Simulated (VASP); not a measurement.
# Mn2CoAs2 (P1) in VASP: single point with PBE

Aim: the single point of Mn2CoAs2 with PBE.

All numbers are computed with VASP 6.6.1; they aren't measurements. Logs are shortened: lines on timing, memory, paths and dates and some standing lists are left out, and cuts for length are marked.

### 1 The cell of the first run

The typed cell holds 5 atoms: a = 4.112 Å, b = 4.083 Å, c = 6.395 Å, α = 92.36°, β = 87.97°, γ = 120.85°.

### 2 Single point, PBE

INCAR

```
PREC = Accurate
ENCUT = 600
EDIFF = 1E-6
ISMEAR = -1
SIGMA = 0.1
LREAL = False
LASPH = True
NELM = 120
ALGO = Normal
ISIF = 2
LWAVE = False
LCHARG = True
GGA = PE
LELF = True
LVHAR = True
NBANDS = 30
GGA_COMPAT = False
```

KPOINTS

```
Automatic mesh
0
Gamma
  5 5 3
  0.5 0 0
```

POSCAR

```
Mn2CoAs2
1.0
    4.1117600000     -0.0212470000      0.0715470000
   -2.0742800000      3.5160630000     -0.0827880000
    0.1147130000     -0.0870410000      6.3934340000
Mn As Co
2 2 1
Direct
    0.3481340000      0.7001280000      0.3722660000
    0.7126430000      0.3630330000      0.6112870000
    0.2915230000      0.6472580000      0.7493380000
    0.6423990000      0.2931030000      0.2391450000
    0.0166300000      0.0120580000      0.9994790000
```

Potentials or basis: VASP PAW PBE potentials, release 64 (Mn_pv, As, Co).

The run is started by

```sh
> cat potpaw_PBE.64/Mn_pv/POTCAR potpaw_PBE.64/As/POTCAR potpaw_PBE.64/Co/POTCAR > POTCAR
> mpirun -np 1 vasp_std > vasp.out
```

OUTCAR:

```text
PREC = Accurate
   ENCUT = 600
   EDIFF = 1E-6
   ISMEAR = -1
   LREAL = False
   LASPH = True
   NELM = 120
   ISIF = 2
   GGA = PE

 ion  position               nearest neighbor table
   1  0.348  0.700  0.372-   4 2.27   3 2.42   4 2.61   4 2.65   2 2.69   2 2.75   2 2.99
   2  0.713  0.363  0.611-   3 2.24   4 2.40   3 2.64   3 2.69   1 2.69   1 2.75   1 2.99
   3  0.292  0.647  0.749-   2 2.24   1 2.42   2 2.64   2 2.69   5 2.73   5 2.79
   4  0.642  0.293  0.239-   1 2.27   2 2.40   1 2.61   1 2.65   5 2.72   5 2.74   5 2.98
   5  0.017  0.012  0.999-   4 2.72   3 2.73   4 2.74   3 2.79   4 2.98

  LATTYP: Found a triclinic cell.
 ALAT       =     4.0831593639
 B/A-ratio  =     0.9907502604
 C/A-ratio  =     1.5662027431
 COS(alpha) =     0.0055018428
 COS(beta)  =     0.0411032050
 COS(gamma) =     0.4881118220

  Lattice vectors:

 A1 = (  -2.0742800000,   3.5160630000,  -0.0827880000)
 A2 = (   2.0374800000,   3.4948160000,  -0.0112410000)
 A3 = (  -0.1147130000,   0.0870410000,  -6.3934340000)

Analysis of symmetry for initial positions (statically):
=====================================================================
 Subroutine PRICEL returns:
 Original cell was already a primitive cell.

 Routine SETGRP: Setting up the symmetry group for a
 triclinic supercell.

 Subroutine GETGRP returns: Found  1 space group operations
 (whereof  1 operations were pure point group operations)
 out of a pool of  2 trial point group operations.

The static configuration has the point symmetry C_1 .

Analysis of symmetry for dynamics (positions and initial velocities):
=====================================================================
 Subroutine PRICEL returns:
 Original cell was already a primitive cell.

 Routine SETGRP: Setting up the symmetry group for a
 triclinic supercell.

 Subroutine GETGRP returns: Found  1 space group operations
 (whereof  1 operations were pure point group operations)
 out of a pool of  2 trial point group operations.

The dynamic configuration has the point symmetry C_1 .

 Subroutine INISYM returns: Found  1 space group operations
 (whereof  1 operations are pure point group operations),
 and found     1 'primitive' translations

----------------------------------------------------------------------------------------

                                     Primitive cell

  volume of cell :      92.1041

  direct lattice vectors                    reciprocal lattice vectors
     4.111760000 -0.021247000  0.071547000     0.243990448  0.143883727 -0.002418902
    -2.074280000  3.516063000 -0.082788000     0.001407254  0.285330081  0.003859270
     0.114713000 -0.087041000  6.393434000    -0.002712201  0.002084554  0.156487510

  length of vectors
     4.112437319  4.083159364  6.395055396     0.283266159  0.285359649  0.156524893

  position of ions in fractional coordinates (direct lattice)
     0.348134000  0.700128000  0.372266000
     0.712643000  0.363033000  0.611287000
     0.291523000  0.647258000  0.749338000
     0.642399000  0.293103000  0.239145000
     0.016630000  0.012058000  0.999479000

  ion indices of the primitive-cell ions
   primitive index   ion index
                 1           1
                 2           2
                 3           3
                 4           4
                 5           5

----------------------------------------------------------------------------------------

 KPOINTS: Automatic mesh

Automatic generation of k-mesh.
 Grid dimensions read from file:
 generate k-points for:    5    5    3

 Generating k-lattice:

  Cartesian coordinates                     Fractional coordinates (reciprocal lattice)
     0.048798090  0.028776745 -0.000483780     0.200000000 -0.000000000  0.000000000
     0.000281451  0.057066016  0.000771854     0.000000000  0.200000000  0.000000000
    -0.000904067  0.000694851  0.052162503    -0.000000000  0.000000000  0.333333333

  Length of vectors
     0.056653232  0.057071930  0.052174964

  Shift w.r.t. Gamma in fractional coordinates (k-lattice)
     0.500000000  0.000000000  0.000000000

 Subroutine IBZKPT returns following result:
 ===========================================

 Found     38 irreducible k-points:

 Following reciprocal coordinates:
            Coordinates               Weight
  0.100000  0.000000 -0.000000      2.000000
  0.300000  0.000000  0.000000      2.000000
  0.500000 -0.000000  0.000000      1.000000
  0.100000  0.200000  0.000000      2.000000
  0.300000  0.200000 -0.000000      2.000000
  0.500000  0.200000 -0.000000      2.000000
[... 16 lines left out ...]
 -0.100000  0.200000  0.333333      2.000000
  0.100000  0.400000  0.333333      2.000000
 [... further k-points ...]
   k-points           NKPTS =     38   k-points in BZ     NKDIM =     38   number of bands    NBANDS=     30
   number of dos      NEDOS =    301   number of ions     NIONS =      5
   total plane-waves  NPLWV =  69984
   dimension x,y,z NGX =    36 NGY =   36 NGZ =   54
   dimension x,y,z NGXF=    72 NGYF=   72 NGZF=  108
   ions per type =               2   2   1
   NGX,Y,Z   is equivalent  to a cutoff of  14.55, 14.66, 14.04 a.u.
   NGXF,Y,Z  is equivalent  to a cutoff of  29.11, 29.31, 28.08 a.u.
 SYSTEM =  unknown system
   PREC   = accura    normal or accurate (medium, high low for compatibility)
   ISTART =      0    job   : 0-new  1-cont  2-samecut
   ICHARG =      2    charge: 1-file 2-atom 10-const
   ISPIN  =      1    spin polarized calculation?
   LNONCOLLINEAR =      F non collinear calculations
   LSORBIT =      F    spin-orbit coupling
   LASPH  =      T    aspherical Exc in radial PAW
   ENCUT  =  600.0 eV  44.10 Ry    6.64 a.u.   8.21  8.16 12.77*2*pi/ulx,y,z
   NELM   =    120;   NELMIN=  2; NELMDL= -5     # of ELM steps
   EDIFF  = 0.1E-05   stopping-criterion for ELM
   LREAL  =      F    real-space projection
   EDIFFG = 0.1E-04   stopping-criterion for IOM
   NSW    =      0    number of steps for IOM
   IBRION =     -1    ionic relax: 0-MD 1-quasi-New 2-CG
   NFREE  =      0    steps in history (QN), initial steepest desc. (CG)
   ISIF   =      2    stress and relaxation
   ISYM   =      2    0-nonsym 1-usesym 2-fastsym
   POTIM  = 0.5000    time-step for ionic-motion
   TEBEG  =    0.0;   TEEND  =   0.0 temperature during run
   PSTRESS=    0.0 pullay stress
   NELECT =      45.0000    total number of electrons
   NUPDOWN=      -1.0000    fix difference up-down
   EMIN   =  10.00;   EMAX   =-10.00  energy-range for DOS
   EFERMI =   0.00;   METHOD = LEGACY
   ISMEAR =    -1;   SIGMA  =   0.10  broadening in eV -4-tet -1-fermi 0-gaus
   EFERMI_NEDOS =   21; number of points for ismear=-14 and -15
   IALGO  =     38    algorithm
   IMIX   =      4    mixing-type and parameters
     AMIX     =   0.40;   BMIX     =  1.00
     AMIX_MAG =   1.60;   BMIX_MAG =  1.00
  volume/ion in A,a.u.               =      18.42       124.31
  Fermi-wavevector in a.u.,A,eV,Ry     =   1.289395  2.436604 22.620233  1.662540
  Thomas-Fermi vector in A             =   2.421291
   LORBIT       =      0    0 simple, 1 ext, 2 COOP (PROOUT), +10 PAW based schemes
   GGA     = PE    functional components
   LHFCALC =     F    Hartree Fock is set to
   AEXX    =    0.0000 exact exchange contribution
   IVDW    =     0    specifies the selected vdW correction
   LEPSILON=     F    determine dielectric tensor
   LRPA    =     F    only Hartree local field effects (RPA)
 non-spin polarized calculation
  energy-cutoff  :      600.00
  volume of cell :       92.10
 maximum number of plane-waves:      3094
 NGX is ok and might be reduce to    36

 number of electron      45.0000005 magnetization

 Free energy of the ion-electron system (eV)
  ---------------------------------------------------
  ext. energy  EPLUGINS =         0.00000000
  ---------------------------------------------------
  free energy    TOTEN  =       -31.30581157 eV

  energy without entropy =      -30.94337888  energy(sigma->0) =      -31.12459522

 E-fermi :   5.2533     XC(G=0): -10.6570

 val. band max:        5.2531463771   @ k =   0.1000   0.4000  -0.0000
 cond. band min:       5.2533687342   @ k =   0.3000   0.0000   0.0000
 fundamental gap:      0.0002223572
 Fermi energy:         5.2533248496

 k-point     1 :       0.1000    0.0000   -0.0000
  band No.  band energies     occupation
      1     -42.6034      2.00000
      2     -42.5662      2.00000
      3     -42.5070      2.00000
      4     -42.5038      2.00000
      5     -42.3707      2.00000
      6     -42.3368      2.00000
[... 22 lines left out ...]
     29       8.0978      0.00000
     30       8.7308      0.00000

 k-point     2 :       0.3000    0.0000    0.0000
  band No.  band energies     occupation
      1     -42.6006      2.00000
      2     -42.5755      2.00000
      3     -42.5120      2.00000
      4     -42.5022      2.00000
      5     -42.3617      2.00000
      6     -42.3392      2.00000
[... 22 lines left out ...]
     29       7.9543      0.00000
     30       9.1027      0.00000

 k-point     3 :       0.5000   -0.0000    0.0000
  band No.  band energies     occupation
      1     -42.5962      2.00000
      2     -42.5838      2.00000
      3     -42.5152      2.00000
      4     -42.5008      2.00000
      5     -42.3546      2.00000
      6     -42.3424      2.00000
[... 22 lines left out ...]
     29       7.9226      0.00000
     30       8.7213      0.00000

 k-point     4 :       0.1000    0.2000    0.0000
  band No.  band energies     occupation
      1     -42.5986      2.00000
      2     -42.5780      2.00000
      3     -42.5086      2.00000
      4     -42.5036      2.00000
      5     -42.3631      2.00000
      6     -42.3388      2.00000
[... 616 lines left out ...]
     29       7.5178      0.00000
     30       9.0531      0.00000

 k-point    23 :      -0.1000    0.2000    0.3333
  band No.  band energies     occupation
      1     -42.6048      2.00000
      2     -42.5645      2.00000
      3     -42.5108      2.00000
      4     -42.5024      2.00000
      5     -42.3688      2.00000
      6     -42.3375      2.00000
[... 22 lines left out ...]
     29       7.7509      0.00000
     30       9.5269      0.00000

 k-point    24 :       0.1000    0.4000    0.3333
  band No.  band energies     occupation
      1     -42.5937      2.00000
      2     -42.5869      2.00000
      3     -42.5141      2.00000
      4     -42.5010      2.00000
      5     -42.3545      2.00000
      6     -42.3431      2.00000
[... 22 lines left out ...]
     29       7.1391      0.00000
     30       8.9455      0.00000

 [... further k-points ...]

------------------------ aborting loop because EDIFF is reached ----------------------------------------

  FORCE on cell =-STRESS in cart. coord.  units (eV):
  Direction    XX          YY          ZZ          XY          YZ          ZX
  --------------------------------------------------------------------------------------
  -------------------------------------------------------------------------------------
  Total      -10.7605428     -9.4034407    -10.2566811      1.3504077     -0.5000055      1.2838861
  in kB     -187.1828206   -163.5756291   -178.4179983     23.4907416     -8.6977432     22.3335788
  external PRESSURE =    -176.3921493 kB  Pullay stress =       0.0000000 kB

 VOLUME and BASIS-vectors are now :
 -----------------------------------------------------------------------------
  energy-cutoff  :      600.00
  volume of cell :       92.10
      direct lattice vectors                 reciprocal lattice vectors
     4.111760000 -0.021247000  0.071547000     0.243990448  0.143883727 -0.002418902
    -2.074280000  3.516063000 -0.082788000     0.001407254  0.285330081  0.003859270
     0.114713000 -0.087041000  6.393434000    -0.002712201  0.002084554  0.156487510

 POSITION                                       TOTAL-FORCE (eV/Angst)
 -----------------------------------------------------------------------------------
      0.02189      2.42189      2.34700         0.157951     -1.495486      0.140737
      2.24731      1.20810      3.92916        -1.703956     -0.837956     -0.094194
     -0.05796      2.20438      4.75812         1.425412      0.866379      0.452318
      2.06085      0.99610      1.55065         0.025212      1.386683     -0.538308
      0.15802     -0.04495      6.39029         0.095381      0.080381      0.039447
 -----------------------------------------------------------------------------------
    total drift:                                0.000423      0.000453     -0.001348

  FREE ENERGIE OF THE ION-ELECTRON SYSTEM (eV)
  ---------------------------------------------------
  free  energy   TOTEN  =       -31.3058115670 eV

  energy  without entropy=      -30.9433788812  energy(sigma->0) =      -31.12459522
```

It took 2.3 min on 1 thread of Intel Xeon 8481C, shared host; peak memory 0.33 GiB.

What came out:

| Property | Result |
| --- | --- |
| Free energy | -31.3058 eV |
| Pressure | -17.6 GPa |
| Largest force | 1.901 eV/Å |
| Band gap on the k mesh | zero (an odd number of electrons rules out a gap without spin polarisation) |

Forces on the atoms (eV/Å):
```
Mn   0.158 -1.495  0.141
Mn  -1.704 -0.838 -0.094
As   1.425  0.866  0.452
As   0.025  1.387 -0.538
Co   0.095  0.080  0.039
```

Caveat: the cell stands under tension; the run has no spin polarisation; forces of over 1 eV/Å act on the atoms, so gaps and moduli don't describe the material at rest.
